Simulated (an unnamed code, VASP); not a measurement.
## One calculation of Ca2Y, two programs

```
Ca Y
1.0
     2.01824    1.16523    6.09560
    -2.01824    1.16523    6.09560
     0.00000   -2.33046    6.09560
Ca Y
2 1
Direct
  0.75000 0.75000 0.75000
  0.25000 0.25000 0.25000
  0.00000 0.00000 0.00000
```

Alike in both runs: task relaxation of cell and atoms; functional PBE; k mesh 6 × 6 × 6; occupations gaussian, width 0.1 eV; no spin polarisation.

|  | VASP | unnamed code |
| --- | --- | --- |
| version | VASP 6.6.1 | unnamed code |
| potentials or method | VASP PAW PBE potentials, release 64 (Ca_sv, Y_sv), cutoff 600 eV | scalar-relativistic, plane waves, PAW |
| valence electrons in the cell | 31 | 31 |

VASP gave:

```
gap on the k mesh at the Fermi level, each at its own relaxed structure (eV) : none
relaxed volume (Å³/atom)                                                     : 38.00
relaxed length of the cell vector where the two differ most in proportion (Å)              : 9.657
```

Estimate the unnamed code's values.

gap on the k mesh at the Fermi level, each at its own relaxed structure (eV): none; relaxed volume (Å³/atom): 38.01; relaxed length of the cell vector where the two differ most in proportion (Å): 9.705.

A gap of «none» marks a metal or a gap that the smearing closes.

Noted on VASP's run: the volume moved by over 15 %.

Time and hardware:

|  | VASP | unnamed code |
| --- | --- | --- |
| wall time | not given | 27 s |
| run on | 1 core | 1 thread |
| processor | AMD EPYC 7R13 (Zen 3) | Intel Xeon 6975P-C (Granite Rapids) |
| launch command | `mpirun -np 1 vasp_std > vasp.out` | `dft run input.yaml --threads 1 --pin off --max-ram 2560MiB --backend cpu --events-out ev --progress --plain --runs-dir out` |

Each run was timed once on a host shared with other jobs, which can slow it. The unnamed code's time covers its whole relaxation, of 16 steps. The unnamed code was a development build. These times show the scale of the cost.
